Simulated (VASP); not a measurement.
# VN2 (I4/mcm) in VASP: a series of runs

VN2 is run at these levels: PBEsol; tasks: single point.

All numbers are computed with VASP 6.6.1; they aren't measurements. Logs are shortened: lines on timing, memory, paths and dates and some standing lists are left out, and cuts for length are marked.

**1. The cell of the first run**

It takes space group I4/mcm (No. 140, tetragonal). Conventional cell: a = 4.180 Å, b = 4.180 Å, c = 4.795 Å, α = 90.00°, β = 90.00°, γ = 90.00°. Within 2.7 Å of V (site symmetry 422) lie 8 N at 2.06 Å and 2 V at 2.40 Å. N (site symmetry m2m) has 1 N at 1.37 Å within 1.8 Å.

**2. Single point, PBEsol (volume scaled by 0.94, then relaxed in part)**

Input file INCAR:

```
PREC = Accurate
ENCUT = 520
EDIFF = 1E-7
ISMEAR = 0
SIGMA = 0.1
LREAL = False
LASPH = True
NELM = 100
ALGO = Normal
ISIF = 2
LWAVE = False
LCHARG = False
GGA = PS
NBANDS = 32
```

Input file KPOINTS:

```
regular mesh
0
Gamma
  12 12 12
```

Input file POSCAR:

```
VN2
1.0
   -2.0901182091      2.0901182091      2.3976080720
    2.0901182091     -2.0901182091      2.3976080720
    2.0901182091      2.0901182091     -2.3976080720
V N
2 4
Direct
    0.2500000000      0.2500000000      0.0000000000
    0.7500000000      0.7500000000      0.0000000000
    0.1155839039      0.6155839039      0.7311678077
    0.6155839039      0.8844160961      0.5000000000
    0.8844160961      0.3844160961      0.2688321923
    0.3844160961      0.1155839039      0.5000000000
```

Potentials or basis: VASP PAW PBE potentials, release 64 (V_sv, N).

Launch:

```console
$ cat potpaw_PBE.64/V_sv/POTCAR potpaw_PBE.64/N/POTCAR > POTCAR
$ mpirun -np 1 vasp_std > vasp.out
```

OUTCAR:

```text
PREC = Accurate
   ENCUT = 520
   EDIFF = 1E-7
   ISMEAR = 0
   LREAL = False
   LASPH = True
   NELM = 100
   ISIF = 2
   GGA = PS

 ion  position               nearest neighbor table
   1  0.250  0.250  0.000-   5 2.06   3 2.06   6 2.06   6 2.06   4 2.06   4 2.06   3 2.06   5 2.06
                             2 2.40   2 2.40
   2  0.750  0.750  0.000-   5 2.06   3 2.06   4 2.06   4 2.06   6 2.06   6 2.06   5 2.06   3 2.06
                             1 2.40   1 2.40
   3  0.116  0.616  0.731-   5 1.37   1 2.06   2 2.06   2 2.06   1 2.06
   4  0.616  0.884  0.500-   6 1.37   2 2.06   2 2.06   1 2.06   1 2.06
   5  0.884  0.384  0.269-   3 1.37   2 2.06   1 2.06   2 2.06   1 2.06
   6  0.384  0.116  0.500-   4 1.37   1 2.06   1 2.06   2 2.06   2 2.06

  LATTYP: Found a body centered tetragonal cell.
 ALAT       =     4.1802364182
 C/A-ratio  =     1.1471160155

  Lattice vectors:

 A1 = (  -2.0901182091,   2.0901182091,   2.3976080720)
 A2 = (   2.0901182091,  -2.0901182091,   2.3976080720)
 A3 = (   2.0901182091,   2.0901182091,  -2.3976080720)

Analysis of symmetry for initial positions (statically):
=====================================================================
 Subroutine PRICEL returns:
 Original cell was already a primitive cell.

 Routine SETGRP: Setting up the symmetry group for a
 body centered tetragonal supercell.

 Subroutine GETGRP returns: Found 16 space group operations
 (whereof  8 operations were pure point group operations)
 out of a pool of 16 trial point group operations.

The static configuration has the point symmetry C_4h.
 The point group associated with its full space group is D_4h.

Analysis of symmetry for dynamics (positions and initial velocities):
=====================================================================
 Subroutine PRICEL returns:
 Original cell was already a primitive cell.

 Routine SETGRP: Setting up the symmetry group for a
 body centered tetragonal supercell.

 Subroutine GETGRP returns: Found 16 space group operations
 (whereof  8 operations were pure point group operations)
 out of a pool of 16 trial point group operations.

The dynamic configuration has the point symmetry C_4h.
 The point group associated with its full space group is D_4h.

 Subroutine INISYM returns: Found 16 space group operations
 (whereof  8 operations are pure point group operations),
 and found     1 'primitive' translations

----------------------------------------------------------------------------------------

[... 99 lines left out ...]
   NELM   =    100;   NELMIN=  2; NELMDL= -5     # of ELM steps
   EDIFF  = 0.1E-06   stopping-criterion for ELM
   LREAL  =      F    real-space projection
   EDIFFG = 0.1E-05   stopping-criterion for IOM
   NSW    =      0    number of steps for IOM
   IBRION =     -1    ionic relax: 0-MD 1-quasi-New 2-CG
   NFREE  =      0    steps in history (QN), initial steepest desc. (CG)
   ISIF   =      2    stress and relaxation
   ISYM   =      2    0-nonsym 1-usesym 2-fastsym
   POTIM  = 0.5000    time-step for ionic-motion
   TEBEG  =    0.0;   TEEND  =   0.0 temperature during run
   PSTRESS=    0.0 pullay stress
   NELECT =      46.0000    total number of electrons
   NUPDOWN=      -1.0000    fix difference up-down
   EMIN   =  10.00;   EMAX   =-10.00  energy-range for DOS
   EFERMI =   0.00;   METHOD = LEGACY
   ISMEAR =     0;   SIGMA  =   0.10  broadening in eV -4-tet -1-fermi 0-gaus
   EFERMI_NEDOS =   21; number of points for ismear=-14 and -15
   IALGO  =     38    algorithm
   IMIX   =      4    mixing-type and parameters
     AMIX     =   0.40;   BMIX     =  1.00
     AMIX_MAG =   1.60;   BMIX_MAG =  1.00
  volume/ion in A,a.u.               =       6.98        47.12
  Fermi-wavevector in a.u.,A,eV,Ry     =   1.688888  3.191535 38.808472  2.852342
  Thomas-Fermi vector in A             =   2.771113
   LORBIT       =      0    0 simple, 1 ext, 2 COOP (PROOUT), +10 PAW based schemes
   GGA     = PS    functional components
   LHFCALC =     F    Hartree Fock is set to
   AEXX    =    0.0000 exact exchange contribution
   IVDW    =     0    specifies the selected vdW correction
   LEPSILON=     F    determine dielectric tensor
   LRPA    =     F    only Hartree local field effects (RPA)
 non-spin polarized calculation
 Gauss-broadening in eV      SIGMA  =   0.10
  energy-cutoff  :      520.00
  volume of cell :       41.90
 maximum number of plane-waves:      1149
   NGX = 15   NGY = 15   NGZ = 15

 number of electron      45.9999990 magnetization

 Free energy of the ion-electron system (eV)
  ---------------------------------------------------
  ext. energy  EPLUGINS =         0.00000000
  ---------------------------------------------------
  free energy    TOTEN  =       -56.77806243 eV

  energy without entropy =      -56.76764709  energy(sigma->0) =      -56.77285476

 E-fermi :  12.9603     XC(G=0): -14.4491

 val. band max:       12.9542885413   @ k =  -0.0833   0.5000   0.0833
 cond. band min:      12.9666012848   @ k =   0.5000   0.5000   0.5000
 fundamental gap:      0.0123127436
 Fermi energy:        12.9603148255

 k-point     1 :       0.0000    0.0000    0.0000
  band No.  band energies     occupation
      1     -52.4595      2.00000
      2     -52.2070      2.00000
      3     -26.8534      2.00000
      4     -26.4267      2.00000
      5     -26.4267      2.00000
      6     -26.4225      2.00000
[... 829 lines left out ...]
     31      16.3306      0.00000
     32      17.1361      0.00000

 [... further k-points ...]
[... 5 lines left out ...]
  --------------------------------------------------------------------------------------
  -------------------------------------------------------------------------------------
  Total        6.7018055      6.7018055      6.6026706      0.0000000      0.0000000      0.0000000
  in kB      256.2846045    256.2846045    252.4935747      0.0000000      0.0000000      0.0000000
  external PRESSURE =     255.0209279 kB  Pullay stress =       0.0000000 kB

 VOLUME and BASIS-vectors are now :
 -----------------------------------------------------------------------------
  energy-cutoff  :      520.00
  volume of cell :       41.90
      direct lattice vectors                 reciprocal lattice vectors
    -2.090118209  2.090118209  2.397608072     0.000000000  0.239220920  0.208541173
     2.090118209 -2.090118209  2.397608072     0.239220920  0.000000000  0.208541173
     2.090118209  2.090118209 -2.397608072     0.239220920  0.239220920  0.000000000

 POSITION                                       TOTAL-FORCE (eV/Angst)
 -----------------------------------------------------------------------------------
      0.00000      0.00000      1.19880        -0.000000     -0.000000      0.000000
      0.00000      0.00000      3.59641        -0.000000     -0.000000      0.000000
      2.57329      0.48317      0.00000         0.058775      0.058775     -0.000000
      1.60695      0.48317      2.39761        -0.058775      0.058775      0.000000
     -0.48317      1.60695      2.39761        -0.058775     -0.058775      0.000000
      0.48317      1.60695      0.00000         0.058775     -0.058775      0.000000
 -----------------------------------------------------------------------------------
    total drift:                               -0.000000      0.000000      0.000000

  FREE ENERGIE OF THE ION-ELECTRON SYSTEM (eV)
  ---------------------------------------------------
  free  energy   TOTEN  =       -56.7780624294 eV

  energy  without entropy=      -56.7676470863  energy(sigma->0) =      -56.77285476
```

stdout:

```text
POSCAR found type information on POSCAR V N
 POSCAR found :  2 types and       6 ions
 scaLAPACK will be used
 -----------------------------------------------------------------------------
|                                                                             |
|                                                                             |
|     You enforced a specific xc type in the INCAR file but a different       |
|     I HOPE YOU KNOW WHAT YOU ARE DOING!                                     |
|                                                                             |
 -----------------------------------------------------------------------------

 LDA part: xc-table for (Slater+PW92), standard interpolation
 POSCAR, INCAR and KPOINTS ok, starting setup
 FFT: planning ... GRIDC
 FFT: planning ... GRID_SOFT
 FFT: planning ... GRID
 WAVECAR not read
 entering main loop
```

Run time: 2.2 min. Hardware: 1 thread of Intel Xeon Platinum 8488C (Sapphire Rapids), shared host; peak memory 0.29 GiB.

What came out:

```
Free energy            : -56.7781 eV
Pressure               : 25.5 GPa
Largest force          : 0.083 eV/Å
Band gap on the k mesh : zero (band 23 reaches 13.20 eV, above the bottom of band 24 at 12.75 eV)
```

Forces in eV/Å, atoms in the order of the input:
```
V    0.000  0.000  0.000
V    0.000  0.000  0.000
N    0.059  0.059  0.000
N   -0.059  0.059  0.000
N   -0.059 -0.059  0.000
N    0.059 -0.059  0.000
```

Caveat: the PAW data sets were made with another functional, which shifts forces and pressure a little; the run has no spin polarisation.

**3. Single point, PBEsol (volume scaled by 0.97, then relaxed in part)**

Input file INCAR:

```
SYSTEM = VN2
ALGO     = Normal         ! electronic algorithm
EDIFF    = 1E-7           ! SCF threshold, eV
ENCUT    = 520            ! plane-wave cutoff, eV
GGA      = PS             ! functional
ISIF     = 2              ! what is computed and relaxed
ISMEAR   = 0              ! smearing method
LASPH    = .TRUE.         ! aspherical terms in the spheres
LCHARG   = .TRUE.         ! write CHGCAR
LELF     = .TRUE.         ! ELF
LREAL    = .FALSE.        ! projectors in reciprocal space
LVHAR    = .TRUE.       
LWAVE    = .FALSE.        ! write WAVECAR
NBANDS   = 32             ! bands
NELM     = 100            ! most SCF steps
PREC     = Accurate       ! precision mode
SIGMA    = 0.1            ! smearing width, eV
```

Input file KPOINTS:

```
k-points
0
G
  12 12 12
  0 0 0
```

Input file POSCAR:

```
VN2
1.0
   -2.1105084802      2.1105084802      2.4265518037
    2.1105084802     -2.1105084802      2.4265518037
    2.1105084802      2.1105084802     -2.4265518037
V N
2 4
Direct
    0.2500000000      0.2500000000      0.0000000000
    0.7500000000      0.7500000000      0.0000000000
    0.1149555600      0.6149555600      0.7299111201
    0.6149555600      0.8850444400      0.5000000000
    0.8850444400      0.3850444400      0.2700888799
    0.3850444400      0.1149555600      0.5000000000
```

Potentials or basis: VASP PAW PBE potentials, release 64 (V_sv, N).

Launch:

```console
$ cat potpaw_PBE.64/V_sv/POTCAR potpaw_PBE.64/N/POTCAR > POTCAR
$ mpirun -np 1 vasp_std > vasp.out
```

It took 3 min on 1 thread of Intel Xeon Platinum 8488C (Sapphire Rapids), shared host; peak memory 0.3 GiB.

The run converged. Its results:

```yaml
Free_energy: -56.9346 eV
Pressure: 12.2 GPa
Largest_force: 0.083 eV/Å
Band_gap_on_the_k_mesh: zero (band 23 reaches 12.64 eV, above the bottom of band 24 at 12.20 eV)
```

Forces on the atoms (eV/Å):
```
V    0.000  0.000  0.000
V    0.000  0.000  0.000
N    0.058  0.058  0.000
N   -0.058  0.058  0.000
N   -0.058 -0.058  0.000
N    0.058 -0.058  0.000
```

Stress tensor (GPa, compression positive):
```
12.30  0.00  0.00
 0.00 12.30  0.00
 0.00  0.00 11.86
```

Levels at points of the mesh, in eV from the Fermi level:
```tsv
k point	band 19	band 20	band 21	band 22	band 23	band 24	band 25	band 26	band 27	band 28
(0.00, 0.00, 0.00)	-3.44	-3.24	-2.95	-2.84	-2.84	0.82	0.99	0.99	1.54	2.17
(0.50, 0.00, 0.00)	-3.67	-3.67	-3.47	-3.47	0.17	0.17	0.81	0.81	1.17	1.17
(0.50, 0.50, 0.00)	-5.39	-4.89	-3.06	-2.88	-1.50	0.02	0.88	1.20	2.09	2.42
(0.50, 0.50, 0.50)	-5.05	-2.30	-2.30	-0.35	-0.25	-0.14	-0.04	0.01	2.03	2.10
```

Caveat: the PAW data sets were made with another functional, which shifts forces and pressure a little; the run has no spin polarisation.

(Part 1 of 2 ends here.)
